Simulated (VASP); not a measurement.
# PtSO in VASP: single point with r2SCANh

Aim: the single point of PtSO with r2SCANh.

All numbers are computed with VASP 6.6.1; they aren't measurements. Logs are shortened: lines on timing, memory, paths and dates and some standing lists are left out, and cuts for length are marked.

**1. The cell of the first run**

The cell holds a slab with vacuum, 3 atoms: a = 3.342 Å, b = 3.342 Å, c = 29.503 Å, α = 90.00°, β = 90.00°, γ = 120.00°.

**2. Single point, r2SCANh**

Input file POSCAR:

```
PtSO
1.0
    3.3419085959      0.0000000000      0.0000000000
   -1.6709542979      2.8941777412      0.0000000000
    0.0000000000      0.0000000000     29.5033824832
Pt O S
1 1 1
Direct
    0.3333333333      0.6666666667      0.3043150598
    0.6666666667      0.3333333333      0.3459200131
    0.6666666667      0.3333333333      0.2649142330
```

Input file INCAR.step1:

```
SYSTEM = PtSO
PREC     = Accurate       ! precision mode
ENCUT    = 520            ! plane-wave cutoff, eV
EDIFF    = 1E-5           ! SCF threshold, eV
ISMEAR   = 0              ! smearing method
SIGMA    = 0.01           ! smearing width, eV
LREAL    = .FALSE.        ! projectors in reciprocal space
LASPH    = .TRUE.         ! aspherical terms in the spheres
NELM     = 80             ! most SCF steps
ALGO     = Normal         ! electronic algorithm
ISIF     = 2              ! what is computed and relaxed
LWAVE    = .TRUE.         ! write WAVECAR
LDIPOL   = .TRUE.       
IDIPOL   = 3            
DIPOL    = 0.5 0.5 0.305
NBANDS   = 18             ! bands
GGA      = PE             ! functional
```

Input file INCAR.step2:

```
SYSTEM = PtSO
PREC     = Accurate       ! precision mode
ENCUT    = 520            ! plane-wave cutoff, eV
EDIFF    = 1E-6           ! SCF threshold, eV
ISMEAR   = 0              ! smearing method
SIGMA    = 0.01           ! smearing width, eV
LREAL    = .FALSE.        ! projectors in reciprocal space
LASPH    = .TRUE.         ! aspherical terms in the spheres
NELM     = 80             ! most SCF steps
ALGO     = Normal         ! electronic algorithm
ISIF     = 2              ! what is computed and relaxed
LWAVE    = .FALSE.        ! write WAVECAR
LCHARG   = .TRUE.         ! write CHGCAR
LDIPOL   = .TRUE.       
IDIPOL   = 3            
DIPOL    = 0.5 0.5 0.305
METAGGA  = R2SCAN         ! meta-GGA
LHFCALC  = .TRUE.         ! exact exchange
AEXX     = 0.1            ! exact-exchange fraction
LMIXTAU  = .TRUE.       
PRECFOCK = Normal       
LELF     = .TRUE.         ! ELF
LVHAR    = .TRUE.       
LVACPOTAV= .TRUE.       
NBANDS   = 18             ! bands
ISTART   = 1
```

Input file KPOINTS:

```
regular mesh
0
G
  6 6 1
  0 0 0
```

Potentials or basis: VASP PAW PBE potentials, release 64 (Pt, O, S).

On the command line:

```bash
$ cat potpaw_PBE.64/Pt/POTCAR potpaw_PBE.64/O/POTCAR potpaw_PBE.64/S/POTCAR > POTCAR
$ cp INCAR.step1 INCAR
$ mpirun -np 1 vasp_std > vasp.out
$ cp INCAR.step2 INCAR
$ mpirun -np 1 vasp_std > vasp.out
```

OUTCAR:

```text
SYSTEM = PtSO
   PREC = Accurate
   ENCUT = 520
   EDIFF = 1E-6
   ISMEAR = 0
   LREAL = .FALSE.
   LASPH = .TRUE.
   NELM = 80
   ISIF = 2
   METAGGA = R2SCAN
   LHFCALC = .TRUE.
   AEXX = 0.1
   PRECFOCK = Normal
   ISTART = 1

 ion  position               nearest neighbor table
   1  0.333  0.667  0.304-   3 2.25   3 2.25   3 2.25   2 2.29   2 2.29   2 2.29
   2  0.667  0.333  0.346-   1 2.29   1 2.29   1 2.29
   3  0.667  0.333  0.265-   1 2.25   1 2.25   1 2.25

  LATTYP: Found a hexagonal cell.
 ALAT       =     3.3419085959
 C/A-ratio  =     8.8283032395

  Lattice vectors:

 A1 = (   3.3419085959,   0.0000000000,   0.0000000000)
 A2 = (  -1.6709542979,   2.8941777412,   0.0000000000)
 A3 = (   0.0000000000,   0.0000000000,  29.5033824832)

Analysis of symmetry for initial positions (statically):
=====================================================================
 Subroutine PRICEL returns:
 Original cell was already a primitive cell.

 Routine SETGRP: Setting up the symmetry group for a
 hexagonal supercell.

 Subroutine GETGRP returns: Found  6 space group operations
 (whereof  6 operations were pure point group operations)
 out of a pool of 24 trial point group operations.

The static configuration has the point symmetry C_3v.

Analysis of symmetry for dynamics (positions and initial velocities):
=====================================================================
 Subroutine PRICEL returns:
 Original cell was already a primitive cell.

 Routine SETGRP: Setting up the symmetry group for a
 hexagonal supercell.

 Subroutine GETGRP returns: Found  6 space group operations
 (whereof  6 operations were pure point group operations)
 out of a pool of 24 trial point group operations.

The dynamic configuration has the point symmetry C_3v.

 Subroutine INISYM returns: Found  6 space group operations
 (whereof  6 operations are pure point group operations),
 and found     1 'primitive' translations

----------------------------------------------------------------------------------------

                                     Primitive cell

  volume of cell :     285.3590

  direct lattice vectors                    reciprocal lattice vectors
     3.341908596  0.000000000  0.000000000     0.299230207  0.172760640  0.000000000
    -1.670954298  2.894177741  0.000000000     0.000000000  0.345521281  0.000000000
     0.000000000  0.000000000 29.503382483     0.000000000  0.000000000  0.033894419

  length of vectors
     3.341908596  3.341908596 29.503382483     0.345521281  0.345521281  0.033894419

  position of ions in fractional coordinates (direct lattice)
     0.333333333  0.666666667  0.304315060
     0.666666667  0.333333333  0.345920013
     0.666666667  0.333333333  0.264914233

  ion indices of the primitive-cell ions
   primitive index   ion index
                 1           1
                 2           2
                 3           3

----------------------------------------------------------------------------------------

 KPOINTS: regular mesh

Automatic generation of k-mesh.
 Grid dimensions read from file:
 generate k-points for:    6    6    1

 Generating k-lattice:

  Cartesian coordinates                     Fractional coordinates (reciprocal lattice)
     0.049871701  0.028793440  0.000000000     0.166666667 -0.000000000  0.000000000
     0.000000000  0.057586880  0.000000000     0.000000000  0.166666667  0.000000000
     0.000000000  0.000000000  0.033894419     0.000000000  0.000000000  1.000000000

  Length of vectors
     0.057586880  0.057586880  0.033894419

  Shift w.r.t. Gamma in fractional coordinates (k-lattice)
     0.000000000  0.000000000  0.000000000

 Subroutine IBZKPT returns following result:
 ===========================================

 Found      7 irreducible k-points:

 Following reciprocal coordinates:
            Coordinates               Weight
  0.000000  0.000000  0.000000      1.000000
  0.166667 -0.000000  0.000000      6.000000
  0.333333  0.000000  0.000000      6.000000
  0.500000  0.000000  0.000000      3.000000
  0.166667  0.166667  0.000000      6.000000
  0.333333  0.166667  0.000000     12.000000
  0.333333  0.333333  0.000000      2.000000
   k-points           NKPTS =      7   k-points in BZ     NKDIM =     36   number of bands    NBANDS=     18
   number of dos      NEDOS =    301   number of ions     NIONS =      3
   total plane-waves  NPLWV = 175616
   dimension x,y,z NGX =    28 NGY =   28 NGZ =  224
   dimension x,y,z NGXF=    56 NGYF=   56 NGZF=  448
   ions per type =               1   1   1
   NGX,Y,Z   is equivalent  to a cutoff of  13.93, 13.93, 12.62 a.u.
   NGXF,Y,Z  is equivalent  to a cutoff of  27.86, 27.86, 25.24 a.u.
 SYSTEM =  PtSO
   PREC   = accura    normal or accurate (medium, high low for compatibility)
   ISTART =      1    job   : 0-new  1-cont  2-samecut
   ICHARG =      0    charge: 1-file 2-atom 10-const
   ISPIN  =      1    spin polarized calculation?
   LNONCOLLINEAR =      F non collinear calculations
   LSORBIT =      F    spin-orbit coupling
   LASPH  =      T    aspherical Exc in radial PAW
   ENCUT  =  520.0 eV  38.22 Ry    6.18 a.u.   6.21  6.21 54.86*2*pi/ulx,y,z
   NELM   =     80;   NELMIN=  2; NELMDL=  0     # of ELM steps
   EDIFF  = 0.1E-05   stopping-criterion for ELM
   LREAL  =      F    real-space projection
   EDIFFG = 0.1E-04   stopping-criterion for IOM
   NSW    =      0    number of steps for IOM
   IBRION =     -1    ionic relax: 0-MD 1-quasi-New 2-CG
   NFREE  =      0    steps in history (QN), initial steepest desc. (CG)
   ISIF   =      2    stress and relaxation
   ISYM   =      3    0-nonsym 1-usesym 2-fastsym
   POTIM  = 0.5000    time-step for ionic-motion
   TEBEG  =    0.0;   TEEND  =   0.0 temperature during run
   PSTRESS=    0.0 pullay stress
   NELECT =      22.0000    total number of electrons
   NUPDOWN=      -1.0000    fix difference up-down
   EMIN   =  10.00;   EMAX   =-10.00  energy-range for DOS
   EFERMI =   0.00;   METHOD = LEGACY
   ISMEAR =     0;   SIGMA  =   0.01  broadening in eV -4-tet -1-fermi 0-gaus
   EFERMI_NEDOS =   21; number of points for ismear=-14 and -15
   IALGO  =     38    algorithm
   IMIX   =      1    mixing-type and parameters
     AMIX     =   0.40;   BMIX     =  1.00
     AMIX_MAG =   1.60;   BMIX_MAG =  1.00
  volume/ion in A,a.u.               =      95.12       641.90
  Fermi-wavevector in a.u.,A,eV,Ry     =   0.696763  1.316692  6.605342  0.485479
  Thomas-Fermi vector in A             =   1.779904
   LORBIT       =      0    0 simple, 1 ext, 2 COOP (PROOUT), +10 PAW based schemes
   METAGGA = R2SCAN    functional components
   LHFCALC =     T    Hartree Fock is set to
   PRECFOCK=normal    Normal, Fast or Accurate (Low or Medium for compatibility)
   ENCUT4O =  -1.0   cutoff for four orbital integrals eV
   NKREDX  =     1    reduce k-point grid by
   NKREDY  =     1    reduce k-point grid by
   NKREDZ  =     1    reduce k-point grid by
   AEXX    =    0.1000 exact exchange contribution
   HFSCREEN=    0.0000 screening length (either q_TF or 0.3 A-1)
   HFSCREENC=   0.0000 screening length for correlation (either q_TF or 0.3 A-1)
   ENCUTFOCK=  -1.0 apply spherical cutoff to Coloumb kernel
   IVDW    =     0    specifies the selected vdW correction
   LEPSILON=     F    determine dielectric tensor
   LRPA    =     F    only Hartree local field effects (RPA)
 non-spin polarized calculation
 Gauss-broadening in eV      SIGMA  =   0.01
  energy-cutoff  :      520.00
  volume of cell :      285.36
 maximum number of plane-waves:      7708
 NGX is ok and might be reduce to    28
  NGX = 20; NGY = 20; NGZ =168

 number of electron      21.9999999 magnetization

 dipolmoment           0.000000      0.000000      0.172358 electrons x Angstroem

 Free energy of the ion-electron system (eV)
  ---------------------------------------------------
  ext. energy  EPLUGINS =         0.00000000
  ---------------------------------------------------
  free energy    TOTEN  =       -61.57284622 eV

  energy without entropy =      -61.57284622  energy(sigma->0) =      -61.57284622

 E-fermi :  -4.8618     XC(G=0):  -2.0314

 val. band max:       -4.9432125976   @ k =   0.0000   0.0000   0.0000
 cond. band min:      -3.6629779156   @ k =   0.1667   0.1667   0.0000
 fundamental gap:      1.2802346820
 Fermi energy:        -4.8617798012

 k-point     1 :       0.0000    0.0000    0.0000
  band No.  band energies     occupation
      1     -24.0762      2.00000
      2     -20.9384      2.00000
      3     -12.2831      2.00000
      4     -11.6979      2.00000
      5     -11.6979      2.00000
      6      -9.6813      2.00000
[... 10 lines left out ...]
     17       1.4944      0.00000
     18       2.6595      0.00000

 k-point     2 :       0.1667   -0.0000    0.0000
  band No.  band energies     occupation
      1     -23.9366      2.00000
      2     -20.7898      2.00000
      3     -12.2453      2.00000
      4     -11.7329      2.00000
      5     -11.4735      2.00000
      6      -9.8163      2.00000
[... 10 lines left out ...]
     17       1.9686      0.00000
     18       3.1133      0.00000

 k-point     3 :       0.3333    0.0000    0.0000
  band No.  band energies     occupation
      1     -23.6778      2.00000
      2     -20.4173      2.00000
      3     -12.7957      2.00000
      4     -11.2850      2.00000
      5     -11.0469      2.00000
      6      -9.6691      2.00000
[... 10 lines left out ...]
     17       3.0659      0.00000
     18       3.7271      0.00000

 k-point     4 :       0.5000    0.0000    0.0000
  band No.  band energies     occupation
      1     -23.5602      2.00000
      2     -20.1846      2.00000
      3     -13.0273      2.00000
      4     -11.3419      2.00000
      5     -10.9680      2.00000
      6      -9.3987      2.00000
[... 10 lines left out ...]
     17       4.5378      0.00000
     18       4.9931      0.00000

 k-point     5 :       0.1667    0.1667    0.0000
  band No.  band energies     occupation
      1     -23.7398      2.00000
      2     -20.5213      2.00000
      3     -12.5592      2.00000
      4     -11.4674      2.00000
      5     -11.1834      2.00000
      6      -9.8333      2.00000
[... 10 lines left out ...]
     17       2.8051      0.00000
     18       3.8818      0.00000

 k-point     6 :       0.3333    0.1667    0.0000
  band No.  band energies     occupation
      1     -23.5608      2.00000
      2     -20.1871      2.00000
      3     -12.7967      2.00000
      4     -11.6317      2.00000
      5     -10.7900      2.00000
      6      -9.2694      2.00000
[... 10 lines left out ...]
     17       4.3119      0.00000
     18       4.6950      0.00000

 k-point     7 :       0.3333    0.3333    0.0000
  band No.  band energies     occupation
      1     -23.5060      2.00000
      2     -20.0615      2.00000
      3     -12.6588      2.00000
      4     -11.7886      2.00000
      5     -10.4588      2.00000
      6      -9.5455      2.00000
[... 10 lines left out ...]
     17       5.8558      0.00000
     18       5.9346      0.00000

------------------------ aborting loop because EDIFF is reached ----------------------------------------

  FORCE on cell =-STRESS in cart. coord.  units (eV):
  Direction    XX          YY          ZZ          XY          YZ          ZX
  --------------------------------------------------------------------------------------
  -------------------------------------------------------------------------------------
  Total       -0.5492472     -0.5492472     -0.5642260     -0.0000000      0.0000000     -0.0000000
  in kB       -3.0838044     -3.0838044     -3.1679045     -0.0000000      0.0000000     -0.0000000
  external PRESSURE =      -3.1118377 kB  Pullay stress =       0.0000000 kB

 VOLUME and BASIS-vectors are now :
 -----------------------------------------------------------------------------
  energy-cutoff  :      520.00
  volume of cell :      285.36
      direct lattice vectors                 reciprocal lattice vectors
     3.341908596  0.000000000  0.000000000     0.299230207  0.172760640  0.000000000
    -1.670954298  2.894177741  0.000000000     0.000000000  0.345521281  0.000000000
     0.000000000  0.000000000 29.503382483     0.000000000  0.000000000  0.033894419

 POSITION                                       TOTAL-FORCE (eV/Angst)
 -----------------------------------------------------------------------------------
     -0.00000      1.92945      8.97832         0.000000      0.000000     -0.052093
      1.67095      0.96473     10.20581         0.000000      0.000000     -0.189541
      1.67095      0.96473      7.81587        -0.000000      0.000000      0.241634
 -----------------------------------------------------------------------------------
    total drift:                                0.000001     -0.000001      0.001987

  FREE ENERGIE OF THE ION-ELECTRON SYSTEM (eV)
  ---------------------------------------------------
  free  energy   TOTEN  =       -61.5728462242 eV

  energy  without entropy=      -61.5728462242  energy(sigma->0) =      -61.57284622

 vacuum level on the upper side and lower side of the slab         3.581         0.323
```

Wall time 64 min (1 thread of Intel Xeon 8259CL, shared host); peak memory 0.54 GiB.

What came out:

| Item | Value |
| --- | --- |
| Free energy | -61.5728 eV |
| Largest force | 0.242 eV/Å |
| Band gap on the k mesh | 1.28 eV (least direct gap 1.51 eV) |

Forces in eV/Å, atoms in the order of the input:
```
Pt   0.000  0.000 -0.052
O    0.000  0.000 -0.190
S    0.000  0.000  0.242
```

Caveat: the PAW data sets were made with another functional, which shifts forces and pressure a little; spin-orbit coupling is left out, which moves the levels of the heavy elements.
